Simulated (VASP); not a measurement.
# Cu (P2/m) in VASP: single point with r2SCAN

Aim: the single point of Cu with r2SCAN.

All numbers are computed with VASP 6.6.1; they aren't measurements. Logs are shortened: lines on timing, memory, paths and dates and some standing lists are left out, and cuts for length are marked.

### Step 1. The cell of the first run

Symmetry: P2/m, No. 10, monoclinic system. The conventional cell has a = 11.570 Å, b = 2.238 Å, c = 22.224 Å, α = 90.00°, β = 101.93°, γ = 90.00°. Within 3.0 Å of Cu (site symmetry 2/m) lie 2 Cu at 2.24 Å.

### Step 2. Single point, r2SCAN

POSCAR reads:

```
Cu
1.0
   11.5702540000      0.0000000000      0.0000000000
    0.0000000000      2.2382120000      0.0000000000
   -4.5956233005      0.0000000000     21.7433887645
Cu
1
Direct
    0.5000000000      0.5000000000      0.5000000000
```

INCAR.step1 reads:

```
SYSTEM = Cu
PREC = Accurate
ENCUT = 520
ISMEAR = -1
SIGMA = 0.1
LREAL = .FALSE.
LASPH = .TRUE.
NELM = 100
NBANDS = 12
GGA = PE
ALGO = Normal
EDIFF = 1E-4
LWAVE = .TRUE.
LCHARG = .FALSE.
```

INCAR.step2 reads:

```
SYSTEM = Cu
PREC = Accurate
ENCUT = 520
EDIFF = 1E-7
ISMEAR = -1
SIGMA = 0.1
LREAL = .FALSE.
LASPH = .TRUE.
NELM = 100
ALGO = Normal
ISIF = 2
LWAVE = .FALSE.
LCHARG = .TRUE.
METAGGA = R2SCAN
LMIXTAU = .TRUE.
LELF = .TRUE.
LVHAR = .TRUE.
NBANDS = 12
ISTART = 1
```

KPOINTS reads:

```
regular mesh
0
G
  3 15 2
  0 0 0
```

Potentials or basis: VASP PAW PBE potentials, release 64 (Cu).

Launch:

```sh
> cat potpaw_PBE.64/Cu/POTCAR > POTCAR
> cp INCAR.step1 INCAR
> mpirun -np 1 vasp_std > vasp.out
> cp INCAR.step2 INCAR
> mpirun -np 1 vasp_std > vasp.out
```

OUTCAR:

```text
SYSTEM = Cu
   PREC = Accurate
   ENCUT = 520
   EDIFF = 1E-7
   ISMEAR = -1
   LREAL = .FALSE.
   LASPH = .TRUE.
   NELM = 100
   ISIF = 2
   METAGGA = R2SCAN
   ISTART = 1

 ion  position               nearest neighbor table
   1  0.500  0.500  0.500-

  LATTYP: Found a simple monoclinic cell.
 ALAT       =    11.5702540000
 B/A-ratio  =     0.1934453643
 C/A-ratio  =     1.9207652658
 COS(beta)  =    -0.2067889062

  Lattice vectors:

 A1 = (  11.5702540000,   0.0000000000,   0.0000000000)
 A2 = (   0.0000000000,   2.2382120000,   0.0000000000)
 A3 = (  -4.5956233005,   0.0000000000,  21.7433887645)

Analysis of symmetry for initial positions (statically):
=====================================================================
 Subroutine PRICEL returns:
 Original cell was already a primitive cell.

 Routine SETGRP: Setting up the symmetry group for a
 simple monoclinic supercell.

 Subroutine GETGRP returns: Found  4 space group operations
 (whereof  4 operations were pure point group operations)
 out of a pool of  4 trial point group operations.

The static configuration has the point symmetry C_2h.

Analysis of symmetry for dynamics (positions and initial velocities):
=====================================================================
 Subroutine PRICEL returns:
 Original cell was already a primitive cell.

 Routine SETGRP: Setting up the symmetry group for a
 simple monoclinic supercell.

 Subroutine GETGRP returns: Found  4 space group operations
 (whereof  4 operations were pure point group operations)
 out of a pool of  4 trial point group operations.

The dynamic configuration has the point symmetry C_2h.

 Subroutine INISYM returns: Found  4 space group operations
 (whereof  4 operations are pure point group operations),
 and found     1 'primitive' translations

----------------------------------------------------------------------------------------

                                     Primitive cell

  volume of cell :     563.0816

  direct lattice vectors                    reciprocal lattice vectors
    11.570254000  0.000000000  0.000000000     0.086428526  0.000000000  0.018267297
     0.000000000  2.238212000  0.000000000     0.000000000  0.446785202  0.000000000
    -4.595623300  0.000000000 21.743388765     0.000000000  0.000000000  0.045990991

  length of vectors
    11.570254000  2.238212000 22.223742000     0.088337898  0.446785202  0.045990991

  position of ions in fractional coordinates (direct lattice)
     0.500000000  0.500000000  0.500000000

  ion indices of the primitive-cell ions
   primitive index   ion index
                 1           1

----------------------------------------------------------------------------------------

 KPOINTS: regular mesh

Automatic generation of k-mesh.
 Grid dimensions read from file:
 generate k-points for:    3   15    2

 Generating k-lattice:

  Cartesian coordinates                     Fractional coordinates (reciprocal lattice)
     0.028809509  0.000000000  0.006089099     0.333333333  0.000000000  0.000000000
     0.000000000  0.029785680  0.000000000     0.000000000  0.066666667  0.000000000
     0.000000000  0.000000000  0.022995496     0.000000000  0.000000000  0.500000000

  Length of vectors
     0.029445966  0.029785680  0.022995496

  Shift w.r.t. Gamma in fractional coordinates (k-lattice)
     0.000000000  0.000000000  0.000000000

 Subroutine IBZKPT returns following result:
 ===========================================

 Found     32 irreducible k-points:

 Following reciprocal coordinates:
            Coordinates               Weight
  0.000000  0.000000  0.000000      1.000000
  0.333333  0.000000 -0.000000      2.000000
  0.000000  0.066667  0.000000      2.000000
  0.333333  0.066667 -0.000000      4.000000
  0.000000  0.133333  0.000000      2.000000
  0.333333  0.133333 -0.000000      4.000000
[... 16 lines left out ...]
  0.000000  0.200000  0.500000      2.000000
  0.333333  0.200000  0.500000      4.000000
 [... further k-points ...]
   k-points           NKPTS =     32   k-points in BZ     NKDIM =     32   number of bands    NBANDS=     12
   number of dos      NEDOS =    301   number of ions     NIONS =      1
   total plane-waves  NPLWV = 272160
   dimension x,y,z NGX =    90 NGY =   18 NGZ =  168
   dimension x,y,z NGXF=   180 NGYF=   36 NGZF=  336
   ions per type =               1
   NGX,Y,Z   is equivalent  to a cutoff of  12.93, 13.37, 12.57 a.u.
   NGXF,Y,Z  is equivalent  to a cutoff of  25.86, 26.74, 25.13 a.u.
 SYSTEM =  Cu
   PREC   = accura    normal or accurate (medium, high low for compatibility)
   ISTART =      1    job   : 0-new  1-cont  2-samecut
   ICHARG =      0    charge: 1-file 2-atom 10-const
   ISPIN  =      1    spin polarized calculation?
   LNONCOLLINEAR =      F non collinear calculations
   LSORBIT =      F    spin-orbit coupling
   LASPH  =      T    aspherical Exc in radial PAW
   ENCUT  =  520.0 eV  38.22 Ry    6.18 a.u.  21.51  4.16 41.32*2*pi/ulx,y,z
   NELM   =    100;   NELMIN=  2; NELMDL=  0     # of ELM steps
   EDIFF  = 0.1E-06   stopping-criterion for ELM
   LREAL  =      F    real-space projection
   EDIFFG = 0.1E-05   stopping-criterion for IOM
   NSW    =      0    number of steps for IOM
   IBRION =     -1    ionic relax: 0-MD 1-quasi-New 2-CG
   NFREE  =      0    steps in history (QN), initial steepest desc. (CG)
   ISIF   =      2    stress and relaxation
   ISYM   =      2    0-nonsym 1-usesym 2-fastsym
   POTIM  = 0.5000    time-step for ionic-motion
   TEBEG  =    0.0;   TEEND  =   0.0 temperature during run
   PSTRESS=    0.0 pullay stress
   NELECT =      11.0000    total number of electrons
   NUPDOWN=      -1.0000    fix difference up-down
   EMIN   =  10.00;   EMAX   =-10.00  energy-range for DOS
   EFERMI =   0.00;   METHOD = LEGACY
   ISMEAR =    -1;   SIGMA  =   0.10  broadening in eV -4-tet -1-fermi 0-gaus
   EFERMI_NEDOS =   21; number of points for ismear=-14 and -15
   IALGO  =     38    algorithm
   IMIX   =      4    mixing-type and parameters
     AMIX     =   0.40;   BMIX     =  1.00
     AMIX_MAG =   1.60;   BMIX_MAG =  1.00
  volume/ion in A,a.u.               =     563.08      3799.86
  Fermi-wavevector in a.u.,A,eV,Ry     =   0.440909  0.833197  2.644978  0.194400
  Thomas-Fermi vector in A             =   1.415886
   LORBIT       =      0    0 simple, 1 ext, 2 COOP (PROOUT), +10 PAW based schemes
   METAGGA = R2SCAN    functional components
   LHFCALC =     F    Hartree Fock is set to
   AEXX    =    0.0000 exact exchange contribution
   IVDW    =     0    specifies the selected vdW correction
   LEPSILON=     F    determine dielectric tensor
   LRPA    =     F    only Hartree local field effects (RPA)
 non-spin polarized calculation
  energy-cutoff  :      520.00
  volume of cell :      563.08
 maximum number of plane-waves:     15244
 NGX is ok and might be reduce to    90

 number of electron      11.0000002 magnetization

 Free energy of the ion-electron system (eV)
  ---------------------------------------------------
  ext. energy  EPLUGINS =         0.00000000
  ---------------------------------------------------
  free energy    TOTEN  =        -8.51622362 eV

  energy without entropy =       -8.46934351  energy(sigma->0) =       -8.49278357

 E-fermi :  -4.9909     XC(G=0):  -0.6541

 val. band max:       -5.0036792850   @ k =   0.3333   0.2667  -0.0000
 cond. band min:      -3.9000994516   @ k =   0.0000   0.3333   0.5000
 fundamental gap:      1.1035798334
 Fermi energy:        -4.9909027378

 k-point     1 :       0.0000    0.0000    0.0000
  band No.  band energies     occupation
      1      -8.6955      2.00000
      2      -6.2785      1.99999
      3      -6.1079      1.99997
      4      -6.1070      1.99997
      5      -5.1846      1.74804
      6      -5.1843      1.74743
      7      -1.9950      0.00000
      8      -1.9887      0.00000
      9       0.2057      0.00000
     10       0.5526      0.00000
     11       0.6071      0.00000
     12       1.1930      0.00000

 k-point     2 :       0.3333    0.0000   -0.0000
  band No.  band energies     occupation
      1      -8.6955      2.00000
      2      -6.2785      1.99999
      3      -6.1079      1.99997
      4      -6.1070      1.99997
      5      -5.1846      1.74804
      6      -5.1843      1.74743
      7      -1.9973      0.00000
      8      -1.9940      0.00000
      9       0.3671      0.00000
     10       0.6254      0.00000
     11       0.7794      0.00000
     12       0.8030      0.00000

 k-point     3 :       0.0000    0.0667    0.0000
  band No.  band energies     occupation
      1      -8.5294      2.00000
      2      -6.2088      1.99999
      3      -6.0890      1.99997
      4      -6.0881      1.99997
      5      -5.3132      1.92335
      6      -5.3129      1.92314
      7      -1.7888      0.00000
      8      -1.7820      0.00000
      9       0.3383      0.00000
     10       0.6853      0.00000
     11       0.7432      0.00000
     12       1.3261      0.00000
[... 286 lines left out ...]
 k-point    23 :       0.0000    0.2000    0.5000
  band No.  band energies     occupation
      1      -7.2960      2.00000
      2      -6.0150      1.99993
      3      -6.0147      1.99993
      4      -5.9572      1.99987
      5      -5.9564      1.99987
      6      -5.6326      1.99674
      7      -0.3895      0.00000
      8      -0.3790      0.00000
      9       1.4565      0.00000
     10       1.5537      0.00000
     11       2.0969      0.00000
     12       2.2625      0.00000

 k-point    24 :       0.3333    0.2000    0.5000
  band No.  band energies     occupation
      1      -7.2960      2.00000
      2      -6.0150      1.99993
      3      -6.0147      1.99993
      4      -5.9572      1.99987
      5      -5.9564      1.99987
      6      -5.6326      1.99674
      7      -0.3929      0.00000
      8      -0.3879      0.00000
      9       1.6094      0.00000
     10       1.7109      0.00000
     11       1.9877      0.00000
     12       2.1115      0.00000

 [... further k-points ...]
[... 5 lines left out ...]
  --------------------------------------------------------------------------------------
  -------------------------------------------------------------------------------------
  Total       -0.0030349      0.3673766     -0.0082860      0.0000000      0.0000000     -0.0026887
  in kB       -0.0086356      1.0453236     -0.0235768      0.0000000      0.0000000     -0.0076505
  external PRESSURE =       0.3377037 kB  Pullay stress =       0.0000000 kB

 VOLUME and BASIS-vectors are now :
 -----------------------------------------------------------------------------
  energy-cutoff  :      520.00
  volume of cell :      563.08
      direct lattice vectors                 reciprocal lattice vectors
    11.570254000  0.000000000  0.000000000     0.086428526  0.000000000  0.018267297
     0.000000000  2.238212000  0.000000000     0.000000000  0.446785202  0.000000000
    -4.595623300  0.000000000 21.743388765     0.000000000  0.000000000  0.045990991

 POSITION                                       TOTAL-FORCE (eV/Angst)
 -----------------------------------------------------------------------------------
      3.48732      1.11911     10.87169         0.000000      0.000000      0.000000
 -----------------------------------------------------------------------------------
    total drift:                                0.000000     -0.000000     -0.000000

  FREE ENERGIE OF THE ION-ELECTRON SYSTEM (eV)
  ---------------------------------------------------
  free  energy   TOTEN  =        -8.5162236202 eV

  energy  without entropy=       -8.4693435106  energy(sigma->0) =       -8.49278357
```

It took 17 min on 1 thread of Intel Xeon Platinum 8259CL at 2.50GHz (Skylake/Cascade Lake), shared host; peak memory 0.76 GiB.

What came out:

| Property | Result |
| --- | --- |
| Free energy | -8.5162 eV |
| Pressure | 0.0 GPa |
| Band gap on the k mesh | zero (an odd number of electrons rules out a gap without spin polarisation) |

Stress tensor (GPa, compression positive):
```
0.00 0.00 0.00
0.00 0.10 0.00
0.00 0.00 0.00
```

Levels at points of the mesh, in eV from the Fermi level:
```tsv
k point	band 3	band 4	band 5	band 6	band 7	band 8	band 9	band 10
(0.00, 0.00, 0.00)	-1.12	-1.12	-0.19	-0.19	3.00	3.00	5.20	5.54
(0.00, 0.00, 0.50)	-1.12	-1.12	-0.19	-0.19	3.00	3.00	5.26	5.34
```

Caveat: the PAW data sets were made with another functional, which shifts forces and pressure a little.

The gap in the log of VASP goes by the Fermi energy; the results here count the filled bands.